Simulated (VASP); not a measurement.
A run of VASP 6.6.1:

The input POSCAR:

```
Sc3BN4
1.0
    3.3877187469      0.0000000000      0.0000000000
   -1.6938593734      2.9338504957      0.0000000000
    0.0000000000      0.0000000000     10.0908472081
B Sc N
1 3 4
Direct
    0.3333333333      0.6666666667      0.0222224806
    0.3333333333      0.6666666667      0.4894999732
    0.6666666667      0.3333333333      0.2137455453
    0.6666666667      0.3333333333      0.7660777388
    0.3333333333      0.6666666667      0.1628560514
    0.3333333333      0.6666666667      0.6969516159
    0.6666666667      0.3333333333      0.4225837914
    0.6666666667      0.3333333333      0.9760628034
```

INCAR.step1

```
ALGO = Normal
EDIFF = 1E-5
ENCUT = 520
GGA = PE
ISIF = 2
ISMEAR = 0
KPAR = 4
LASPH = T
LCHARG = F
LREAL = F
LWAVE = T
NBANDS = 38
NELM = 100
PREC = Accurate
SIGMA = 0.01
```

File INCAR.step2:

```
ALGO = Normal
EDIFF = 1E-6
ENCUT = 520
GGA = PE
HFSCREEN = 0.2079
ISIF = 2
ISMEAR = 0
ISTART = 1
KPAR = 4
LASPH = T
LCHARG = F
LHFCALC = T
LREAL = F
LWAVE = F
NBANDS = 38
NELM = 100
PREC = Accurate
PRECFOCK = Fast
SIGMA = 0.01
```

File KPOINTS:

```
k-points
0
Gamma
  6 6 2
```

Potentials or basis: VASP PAW PBE potentials, release 64 (B, Sc_sv, N).

Run with:

```bash
$ cat potpaw_PBE.64/B/POTCAR potpaw_PBE.64/Sc_sv/POTCAR potpaw_PBE.64/N/POTCAR > POTCAR
$ cp INCAR.step1 INCAR
$ mpirun -np 4 vasp_std > vasp.out
$ cp INCAR.step2 INCAR
$ mpirun -np 4 vasp_std > vasp.out
```

Hardware: 4 MPI ranks on AMD EPYC 9R45 96-Core Processor (Zen 5), on a shared host.

Problem. Estimate the wall time of this run.

Solution. Run time: 16 min on 4 MPI ranks on AMD EPYC 9R45 96-Core Processor (Zen 5), with other jobs on the host, peak memory 0.37 GiB a rank. Counts: k points 14.
